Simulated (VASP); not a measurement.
Wanted: the native input for a VASP 6.6.1 run.

| Item | Value |
| --- | --- |
| Task | single point |
| Functional | PBEsol |
| Dispersion | D3(BJ) |
| Potentials or basis | VASP PAW PBE potentials, release 64 (Ga_d, N) |
| Cutoff | 520 eV |
| k mesh | 12 × 12 × 1 |
| Occupations | gaussian, width 0.04 eV |
| Spin | no spin polarisation |
| Dipole correction | yes |
| Further INCAR settings | ALGO = Normal; EDIFF = 1e-06; NBANDS = 16; NELMDL = -8 |

The structure of GaN (v_r1.b) lies in POSCAR:

```
GaN
1.0
    3.1477922019      0.0000000000      0.0000000000
   -1.5738961010      2.7260680127      0.0000000000
    0.0000000000      0.0000000000     21.3200000000
Ga N
1 1
Direct
    0.0000000000      0.0000000000      0.6401648345
    0.3333333333      0.6666666667      0.6421193117
```

One way to write it, as run:

INCAR

```
SYSTEM = GaN
PREC = Accurate
ENCUT = 520
EDIFF = 1E-6
ISMEAR = 0
SIGMA = 0.04
LREAL = .FALSE.
LASPH = .TRUE.
NELM = 120
ALGO = Normal
ISIF = 2
LWAVE = .FALSE.
LCHARG = .FALSE.
LDIPOL = .TRUE.
IDIPOL = 3
DIPOL = 0.5 0.5 0.641
GGA = PS
IVDW = 12
NBANDS = 16
GGA_COMPAT = .FALSE.
NELMDL = -8
```

KPOINTS

```
regular mesh
0
G
  12 12 1
  0 0 0
```

Potentials or basis: VASP PAW PBE potentials, release 64 (Ga_d, N).

Launch:

```console
$ cat potpaw_PBE.64/Ga_d/POTCAR potpaw_PBE.64/N/POTCAR > POTCAR
$ mpirun -np 1 vasp_std > vasp.out
```

It gave:

```yaml
Largest_force: 0.149 eV/Å
Band_gap_on_the_k_mesh: 2.52 eV, indirect (least direct gap 2.68 eV)
Dispersion_energy_per_atom: -0.067 eV
```

Caveat: the PAW data sets were made with another functional, which shifts forces and pressure a little.

It took 3.8 min on 1 thread of Intel(R) Xeon(R) Platinum 8259CL CPU @ 2.50GHz (Skylake/Cascade Lake), on a shared host, peak memory 0.3 GiB.
